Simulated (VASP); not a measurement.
CsCl (CsCl type), 2 atoms in the cell. The structure is trigonal, space group R3m (No. 160). The conventional cell has a = 5.940 Å, b = 5.940 Å, c = 7.275 Å, α = 90.00°, β = 90.00°, γ = 120.00°. Cs (site symmetry 3m) has 8 Cl at 3.58 to 3.70 Å and 6 Cs at 4.20 Å within 4.7 Å. Cl (site symmetry 3m) has 8 Cs at 3.58 to 3.70 Å and 6 Cl at 4.20 Å within 4.7 Å. 

* Program: VASP 6.6.1
* Task: single point
* Functional: PBE
* Potentials or basis: VASP PAW PBE potentials, release 64 (Cs_sv, Cl)
* Cutoff: 520 eV
* k mesh: 4 × 4 × 4
* Occupations: fermi-dirac, width 0.05 eV
* Spin: no spin polarisation
* Dipole correction: no
* Further INCAR settings: ALGO = Normal; EDIFF = 1e-06; NBANDS = 15

Potentials or basis: VASP PAW PBE potentials, release 64 (Cs_sv, Cl).

Run with:

```sh
$ cat potpaw_PBE.64/Cs_sv/POTCAR potpaw_PBE.64/Cl/POTCAR > POTCAR
$ mpirun -np 1 vasp_std > vasp.out
```

Hardware: 1 thread of Intel(R) Xeon(R) 6975P-C (Granite Rapids), on a shared host.

How long does it take, and how much memory?

It took 4.4 s on 1 thread of Intel(R) Xeon(R) 6975P-C (Granite Rapids), with other jobs on the host, peak memory 0.17 GiB. Counts: scf iterations 12, k points 13.
